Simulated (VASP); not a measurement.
Wanted: the native input for a VASP 6.6.1 run.

```
Task                   : single point
Functional             : PBE
Potentials or basis    : VASP PAW PBE potentials, release 64 (Ti_sv, B)
Cutoff                 : 420 eV
k mesh                 : 1 × 1 × 1
Occupations            : methfessel-paxton, width 0.1 eV
Spin                   : no spin polarisation
Dipole correction      : no
Further INCAR settings : LREAL = Auto; ALGO = Normal; EDIFF = 1e-06; NBANDS = 125
```

The structure of Ti11B24 (a cell with a defect) lies in POSCAR:

```
Ti11B24
1.0
    6.0635047500      0.0000000600      0.0000000000
   -4.5476286400      7.8767236800      0.0000000000
    0.0000000000      0.0000000000      6.4483601500
Ti B
11 24
Direct
    0.0167530298      0.0073950797     -0.0004242939
    0.0008066128      0.0022336698      0.4995752292
   -0.0145800193      0.3275773159     -0.0004067701
    0.0014821922      0.3328546368      0.4996032984
    0.0012351105      0.6675156085     -0.0004156095
    0.0011507174      0.6675308432      0.4995994214
    0.5003636805      0.0029585867     -0.0004228982
    0.5130177789      0.0049227281      0.4996000417
    0.5020973068      0.3321655140     -0.0004135935
    0.4892152845      0.3301274840      0.4995938386
    0.5011064811      0.6674884360     -0.0004019627
    0.1641965749      0.2175766295      0.2485039549
    0.3373610969      0.1173313953      0.2500623356
    0.1641878609      0.2175678696      0.7506874442
    0.3373600869      0.1173287292      0.7491327853
    0.1646265274      0.5525940946      0.2508516836
    0.3457469798      0.4598854964      0.2533133947
    0.1646303552      0.5526108528      0.7483297905
    0.3457464308      0.4598907016      0.7458693200
    0.1604151296      0.8805582463      0.2491599356
    0.3364759251      0.7816819822      0.2548717754
    0.1604273529      0.8805699263      0.7500345650
    0.3364717077      0.7816605266      0.7443073725
    0.6648244094      0.2176681613      0.2500854423
    0.8380146172      0.1174389235      0.2485338850
    0.6648471084      0.2176971073      0.7491051814
    0.8379951505      0.1174167061      0.7506567387
    0.6657549044      0.5533725870      0.2548398293
    0.8418146849      0.4544960690      0.2491447380
    0.6657517217      0.5533753801      0.7443315647
    0.8418039203      0.4544841351      0.7500353404
    0.6564904584      0.8751675494      0.2533028494
    0.8375668175      0.7824206104      0.2508298176
    0.6565269776      0.8752166815      0.7459167739
    0.8375606339      0.7824222608      0.7483649932
```

The input as run:

INCAR

```
SYSTEM = Ti11B24
  ALGO = Normal
  EDIFF = 1E-6
  ENCUT = 420
  GGA = PE
  GGA_COMPAT = .False.
  ISIF = 2
  ISMEAR = 1
  LASPH = .True.
  LCHARG = .True.
  LELF = .True.
  LREAL = Auto
  LVHAR = .True.
  LWAVE = .False.
  NBANDS = 125
  NELM = 120
  PREC = Accurate
  SIGMA = 0.1
```

KPOINTS

```
k-points
0
Gamma
  1 1 1
  0 0 0
```

Potentials or basis: VASP PAW PBE potentials, release 64 (Ti_sv, B).

Launch:

```bash
$ cat potpaw_PBE.64/Ti_sv/POTCAR potpaw_PBE.64/B/POTCAR > POTCAR
$ mpirun -np 1 vasp_gam > vasp.out
```

It gave:

The pressure is 0.6 GPa and the largest force is 0.034 eV/Å.

Caveat: the k points lie up to 1.06 Å⁻¹ apart, too coarse for converged energies, forces and pressures.

Wall time 2.8 min on 1 thread of Intel Xeon 8481C, with other jobs on the host, peak memory 0.32 GiB.
